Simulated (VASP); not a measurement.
# PtSe2 in VASP: further runs

Runs on PtSe2. Level: PBE+D3(BJ). Tasks: single point.

All numbers are computed with VASP 6.6.1; they aren't measurements. Logs are shortened: lines on timing, memory, paths and dates and some standing lists are left out, and cuts for length are marked.

## 1. The cell of the first run

The cell holds a slab with vacuum, 3 atoms: a = 3.661 Å, b = 3.661 Å, c = 32.000 Å, α = 90.00°, β = 90.00°, γ = 120.00°.

## 2. Single point, PBE+D3(BJ)

INCAR

```
SYSTEM = PtSe2
  PREC = Accurate
  ENCUT = 400
  EDIFF = 1E-6
  ISMEAR = 0
  SIGMA = 0.1
  LREAL = .FALSE.
  LASPH = .TRUE.
  NELM = 120
  ALGO = Normal
  ISIF = 2
  LWAVE = .FALSE.
  LCHARG = .FALSE.
  LDIPOL = .TRUE.
  IDIPOL = 3
  DIPOL = 0.5 0.5 0.500
  GGA = PE
  IVDW = 12
  NBANDS = 18
  GGA_COMPAT = .FALSE.
  NELMDL = -8
```

KPOINTS

```
regular mesh
0
G
  15 15 1
  0 0 0
```

POSCAR

```
PtSe2
1.0
    3.6610000000      0.0000000000      0.0000000000
   -1.8305000000      3.1705190032      0.0000000000
    0.0000000000      0.0000000000     32.0000000000
Pt Se
1 2
Direct
    0.0000000000      0.0000000000      0.5000000000
    0.3333333333      0.6666666667      0.5487343750
    0.3333333333      0.6666666667      0.4512656250
```

Potentials or basis: VASP PAW PBE potentials, release 64 (Pt, Se).

On the command line:

```
$ cat potpaw_PBE.64/Pt/POTCAR potpaw_PBE.64/Se/POTCAR > POTCAR
$ mpirun -np 1 vasp_std > vasp.out
```

OUTCAR:

```text
SYSTEM = PtSe2
   PREC = Accurate
   ENCUT = 400
   EDIFF = 1E-6
   ISMEAR = 0
   LREAL = .FALSE.
   LASPH = .TRUE.
   NELM = 120
   ISIF = 2
   GGA = PE
   IVDW = 12
   NELMDL = -8
 IVDW          = 12

 ion  position               nearest neighbor table
   1  0.000  0.000  0.500-   2 2.63   3 2.63   2 2.63   3 2.63   2 2.63   3 2.63
   2  0.333  0.667  0.549-   1 2.63   1 2.63   1 2.63
   3  0.333  0.667  0.451-   1 2.63   1 2.63   1 2.63

  LATTYP: Found a hexagonal cell.
 ALAT       =     3.6610000000
 C/A-ratio  =     8.7407812073

  Lattice vectors:

 A1 = (   3.6610000000,   0.0000000000,   0.0000000000)
 A2 = (  -1.8305000000,   3.1705190032,   0.0000000000)
 A3 = (   0.0000000000,   0.0000000000,  32.0000000000)

Analysis of symmetry for initial positions (statically):
=====================================================================
 Subroutine PRICEL returns:
 Original cell was already a primitive cell.

 Routine SETGRP: Setting up the symmetry group for a
 hexagonal supercell.

 Subroutine GETGRP returns: Found 12 space group operations
 (whereof 12 operations were pure point group operations)
 out of a pool of 24 trial point group operations.

The static configuration has the point symmetry D_3h.

Analysis of symmetry for dynamics (positions and initial velocities):
=====================================================================
 Subroutine PRICEL returns:
 Original cell was already a primitive cell.

 Routine SETGRP: Setting up the symmetry group for a
 hexagonal supercell.

 Subroutine GETGRP returns: Found 12 space group operations
 (whereof 12 operations were pure point group operations)
 out of a pool of 24 trial point group operations.

The dynamic configuration has the point symmetry D_3h.

 Subroutine INISYM returns: Found 12 space group operations
 (whereof 12 operations are pure point group operations),
 and found     1 'primitive' translations

----------------------------------------------------------------------------------------

                                     Primitive cell

  volume of cell :     371.4326

  direct lattice vectors                    reciprocal lattice vectors
     3.661000000  0.000000000  0.000000000     0.273149413  0.157702887  0.000000000
    -1.830500000  3.170519003  0.000000000     0.000000000  0.315405774  0.000000000
     0.000000000  0.000000000 32.000000000     0.000000000  0.000000000  0.031250000

  length of vectors
     3.661000000  3.661000000 32.000000000     0.315405774  0.315405774  0.031250000

  position of ions in fractional coordinates (direct lattice)
     0.000000000  0.000000000  0.500000000
[... 91 lines left out ...]
   NELECT =      22.0000    total number of electrons
   NUPDOWN=      -1.0000    fix difference up-down
   EMIN   =  10.00;   EMAX   =-10.00  energy-range for DOS
   EFERMI =   0.00;   METHOD = LEGACY
   ISMEAR =     0;   SIGMA  =   0.10  broadening in eV -4-tet -1-fermi 0-gaus
   EFERMI_NEDOS =   21; number of points for ismear=-14 and -15
   IALGO  =     38    algorithm
   IMIX   =      4    mixing-type and parameters
     AMIX     =   0.40;   BMIX     =  1.00
     AMIX_MAG =   1.60;   BMIX_MAG =  1.00
  volume/ion in A,a.u.               =     123.81       835.52
  Fermi-wavevector in a.u.,A,eV,Ry     =   0.638149  1.205928  5.540764  0.407235
  Thomas-Fermi vector in A             =   1.703394
   LORBIT       =      0    0 simple, 1 ext, 2 COOP (PROOUT), +10 PAW based schemes
   GGA     = PE    functional components
   LHFCALC =     F    Hartree Fock is set to
   AEXX    =    0.0000 exact exchange contribution
   IVDW    =    12    specifies the selected vdW correction
   LEPSILON=     F    determine dielectric tensor
   LRPA    =     F    only Hartree local field effects (RPA)
 non-spin polarized calculation
 Gauss-broadening in eV      SIGMA  =   0.10
  energy-cutoff  :      400.00
  volume of cell :      371.43
 maximum number of plane-waves:      6808
 NGX is ok and might be reduce to    24
   NGX = 11   NGY = 11   NGZ =105

 dipolmoment           0.000000      0.000000      0.000000 electrons x Angstroem

 number of electron      21.9999999 magnetization

 dipolmoment           0.000000      0.000000     -0.000000 electrons x Angstroem

 Free energy of the ion-electron system (eV)
  ---------------------------------------------------
  ext. energy  EPLUGINS =         0.00000000
  ---------------------------------------------------
  free energy    TOTEN  =       -12.83830054 eV

  energy without entropy =      -12.82979196  energy(sigma->0) =      -12.83404625

 E-fermi :  -3.0489     XC(G=0):  -2.2669

 val. band max:       -3.1625911771   @ k =   0.2000   0.1333   0.0000
 cond. band min:      -3.0386377954   @ k =   0.1333   0.0000   0.0000
 fundamental gap:      0.1239533818
 Fermi energy:        -3.0488576497

 k-point     1 :       0.0000    0.0000    0.0000
  band No.  band energies     occupation
      1     -17.5011      2.00000
      2     -16.3038      2.00000
      3      -8.9218      2.00000
      4      -7.2934      2.00000
      5      -7.2934      2.00000
      6      -6.8726      2.00000
[... 481 lines left out ...]
      5      -7.6996      2.00000
      6      -6.9349      2.00000
[... 10 lines left out ...]
     17       4.2969      0.00000
     18       4.8683      0.00000

 [... further k-points ...]

------------------------ aborting loop because EDIFF is reached ----------------------------------------

 vacuum level on the upper side and lower side of the slab       (xc-potential included)        -0.094        -0.094

 Edisp (eV)   -0.87471

 E8    (eV) :    -0.4000

  FORCE on cell =-STRESS in cart. coord.  units (eV):
  Direction    XX          YY          ZZ          XY          YZ          ZX
  --------------------------------------------------------------------------------------
  -------------------------------------------------------------------------------------
  Total      -3.24389    -3.24389    -3.24874     0.00000    -0.00000     0.00000
  in kB     -13.99252   -13.99252   -14.01347     0.00000    -0.00000     0.00000
  external pressure =      -14.00 kB  Pullay stress =        0.00 kB

 VOLUME and BASIS-vectors are now :
 -----------------------------------------------------------------------------
  energy-cutoff  :      400.00
  volume of cell :      371.43
      direct lattice vectors                 reciprocal lattice vectors
     3.661000000  0.000000000  0.000000000     0.273149413  0.157702887  0.000000000
    -1.830500000  3.170519003  0.000000000     0.000000000  0.315405774  0.000000000
     0.000000000  0.000000000 32.000000000     0.000000000  0.000000000  0.031250000

 POSITION                                       TOTAL-FORCE (eV/Angst)
 -----------------------------------------------------------------------------------
      0.00000      0.00000     16.00000         0.000000      0.000000      0.000000
     -0.00000      2.11368     17.55950        -0.000000     -0.000000     -1.032574
     -0.00000      2.11368     14.44050        -0.000000      0.000000      1.032574
 -----------------------------------------------------------------------------------
    total drift:                                0.000000     -0.000000     -0.000000

  FREE ENERGIE OF THE ION-ELECTRON SYSTEM (eV)
  ---------------------------------------------------
  free  energy   TOTEN  =       -13.7130104890 eV

  energy  without entropy=      -13.7045019156  energy(sigma->0) =      -13.70875620

 vacuum level on the upper side and lower side of the slab         1.769         1.769
```

stdout:

```text
POSCAR found type information on POSCAR PtSe
 POSCAR found :  2 types and       3 ions
 scaLAPACK will be used
 LDA part: xc-table for (Slater+PW92), standard interpolation
 POSCAR, INCAR and KPOINTS ok, starting setup
 FFT: planning ... GRIDC
 FFT: planning ... GRID_SOFT
 FFT: planning ... GRID
 WAVECAR not read
 entering main loop
```

Run time: 3.9 min. Hardware: 1 thread of Intel Xeon 8481C, shared host; peak memory 0.4 GiB.

What came out:

* Free energy: -13.7130 eV
* Largest force: 1.033 eV/Å
* Band gap on the k mesh: zero (bands 11 and 12 overlap by 0.85 eV)
* Dispersion energy per atom: -0.292 eV

Forces in eV/Å, atoms in the order of the input:
```
Pt   0.000  0.000  0.000
Se   0.000  0.000 -1.033
Se   0.000  0.000  1.033
```

Levels at points of the mesh, in eV from the Fermi level:
```tsv
k point	band 8	band 9	band 10	band 11	band 12	band 13	band 14	band 15
(0.00, 0.00, 0.00)	-2.47	-1.61	0.59	0.59	0.76	0.76	2.69	4.42
```

Caveat: spin-orbit coupling is left out, which moves the levels of the heavy elements.

## 3. Single point, PBE+D3(BJ)

This run uses another cell than the first one.

INCAR

```
PREC = Accurate
ENCUT = 400
EDIFF = 1E-6
ISMEAR = 0
SIGMA = 0.1
LREAL = F
LASPH = T
NELM = 120
ALGO = Normal
ISIF = 2
LWAVE = F
LCHARG = F
LDIPOL = T
IDIPOL = 3
DIPOL = 0.5 0.5 0.500
GGA = PE
IVDW = 12
NBANDS = 18
GGA_COMPAT = F
NELMDL = -8
```

KPOINTS

```
Automatic mesh
0
Gamma
  15 15 1
```

POSCAR

```
PtSe2
1.0
    3.6130000000      0.0000000000      0.0000000000
   -1.8065000000      3.1289497839      0.0000000000
    0.0000000000      0.0000000000     32.0000000000
Pt Se
1 2
Direct
    0.0000000000      0.0000000000      0.5000000000
    0.3333333333      0.6666666667      0.5471093750
    0.3333333333      0.6666666667      0.4528906250
```

Potentials or basis: VASP PAW PBE potentials, release 64 (Pt, Se).

On the command line:

```
$ cat potpaw_PBE.64/Pt/POTCAR potpaw_PBE.64/Se/POTCAR > POTCAR
$ mpirun -np 1 vasp_std > vasp.out
```

OUTCAR:

```text
PREC = Accurate
   ENCUT = 400
   EDIFF = 1E-6
   ISMEAR = 0
   LREAL = F
   LASPH = T
   NELM = 120
   ISIF = 2
   GGA = PE
   IVDW = 12
   NELMDL = -8
 IVDW          = 12

 ion  position               nearest neighbor table
   1  0.000  0.000  0.500-   2 2.57   3 2.57   2 2.57   3 2.57   2 2.57   3 2.57
   2  0.333  0.667  0.547-   1 2.57   1 2.57   1 2.57
   3  0.333  0.667  0.453-   1 2.57   1 2.57   1 2.57

  LATTYP: Found a hexagonal cell.
 ALAT       =     3.6130000000
 C/A-ratio  =     8.8569056186

  Lattice vectors:

 A1 = (   3.6130000000,   0.0000000000,   0.0000000000)
 A2 = (  -1.8065000000,   3.1289497839,   0.0000000000)
 A3 = (   0.0000000000,   0.0000000000,  32.0000000000)

Analysis of symmetry for initial positions (statically):
=====================================================================
 Subroutine PRICEL returns:
 Original cell was already a primitive cell.

 Routine SETGRP: Setting up the symmetry group for a
 hexagonal supercell.

 Subroutine GETGRP returns: Found 12 space group operations
 (whereof 12 operations were pure point group operations)
 out of a pool of 24 trial point group operations.

The static configuration has the point symmetry D_3h.

Analysis of symmetry for dynamics (positions and initial velocities):
=====================================================================
 Subroutine PRICEL returns:
 Original cell was already a primitive cell.

 Routine SETGRP: Setting up the symmetry group for a
 hexagonal supercell.

 Subroutine GETGRP returns: Found 12 space group operations
 (whereof 12 operations were pure point group operations)
 out of a pool of 24 trial point group operations.

The dynamic configuration has the point symmetry D_3h.

 Subroutine INISYM returns: Found 12 space group operations
 (whereof 12 operations are pure point group operations),
 and found     1 'primitive' translations

[... 121 lines left out ...]
   GGA     = PE    functional components
   LHFCALC =     F    Hartree Fock is set to
   AEXX    =    0.0000 exact exchange contribution
   IVDW    =    12    specifies the selected vdW correction
   LEPSILON=     F    determine dielectric tensor
   LRPA    =     F    only Hartree local field effects (RPA)
 non-spin polarized calculation
 Gauss-broadening in eV      SIGMA  =   0.10
  energy-cutoff  :      400.00
  volume of cell :      361.76
 maximum number of plane-waves:      6616
 NGX is ok and might be reduce to    24
   NGX = 11   NGY = 11   NGZ =105

 dipolmoment           0.000000      0.000000      0.000000 electrons x Angstroem

 number of electron      22.0000000 magnetization

 dipolmoment           0.000000      0.000000     -0.000000 electrons x Angstroem

 Free energy of the ion-electron system (eV)
  ---------------------------------------------------
  ext. energy  EPLUGINS =         0.00000000
  ---------------------------------------------------
  free energy    TOTEN  =       -12.93391473 eV

  energy without entropy =      -12.92570266  energy(sigma->0) =      -12.92980869

 E-fermi :  -2.8907     XC(G=0):  -2.2743

 val. band max:       -3.0031827844   @ k =   0.2000   0.1333   0.0000
 cond. band min:      -2.8905822901   @ k =   0.1333   0.0000   0.0000
 fundamental gap:      0.1126004944
 Fermi energy:        -2.8906932878

 k-point     1 :       0.0000    0.0000    0.0000
  band No.  band energies     occupation
      1     -17.8124      2.00000
      2     -16.3566      2.00000
      3      -9.1602      2.00000
      4      -7.5983      2.00000
      5      -7.5983      2.00000
      6      -7.0642      2.00000
[... 481 lines left out ...]
      5      -7.9005      2.00000
      6      -7.0368      2.00000
[... 10 lines left out ...]
     17       4.4484      0.00000
     18       5.0420      0.00000

 [... further k-points ...]

------------------------ aborting loop because EDIFF is reached ----------------------------------------

 vacuum level on the upper side and lower side of the slab       (xc-potential included)        -0.098        -0.098

 Edisp (eV)   -0.90892

 E8    (eV) :    -0.4158

  FORCE on cell =-STRESS in cart. coord.  units (eV):
  Direction    XX          YY          ZZ          XY          YZ          ZX
  --------------------------------------------------------------------------------------
  -------------------------------------------------------------------------------------
  Total      -1.20385    -1.20385    -0.92635     0.00000     0.00000    -0.00000
  in kB      -5.33173    -5.33173    -4.10270     0.00000     0.00000    -0.00000
  external pressure =       -4.92 kB  Pullay stress =        0.00 kB

 VOLUME and BASIS-vectors are now :
 -----------------------------------------------------------------------------
  energy-cutoff  :      400.00
  volume of cell :      361.76
      direct lattice vectors                 reciprocal lattice vectors
     3.613000000  0.000000000  0.000000000     0.276778301  0.159798026  0.000000000
    -1.806500000  3.128949784  0.000000000     0.000000000  0.319596053  0.000000000
     0.000000000  0.000000000 32.000000000     0.000000000  0.000000000  0.031250000

 POSITION                                       TOTAL-FORCE (eV/Angst)
 -----------------------------------------------------------------------------------
      0.00000      0.00000     16.00000        -0.000000      0.000000      0.000000
     -0.00000      2.08597     17.50750         0.000000      0.000000     -0.298030
     -0.00000      2.08597     14.49250        -0.000000      0.000000      0.298030
 -----------------------------------------------------------------------------------
    total drift:                                0.000000     -0.000000     -0.000000

  FREE ENERGIE OF THE ION-ELECTRON SYSTEM (eV)
  ---------------------------------------------------
  free  energy   TOTEN  =       -13.8428378597 eV

  energy  without entropy=      -13.8346257821  energy(sigma->0) =      -13.83873182

 vacuum level on the upper side and lower side of the slab         1.802         1.802
```

Wall time 3.1 min (1 thread of Intel Xeon 8481C, shared host); peak memory 0.39 GiB.

Results:

```
Free energy                : -13.8428 eV
Largest force              : 0.298 eV/Å
Band gap on the k mesh     : zero (bands 11 and 12 overlap by 0.90 eV)
Dispersion energy per atom : -0.303 eV
```

Forces in eV/Å, atoms in the order of the input:
```
Pt   0.000  0.000  0.000
Se   0.000  0.000 -0.298
Se   0.000  0.000  0.298
```

Caveat: spin-orbit coupling is left out, which moves the levels of the heavy elements.

(Continued in part 2 of 3.)

The gap in the log of VASP goes by the Fermi energy; the results here count the filled bands.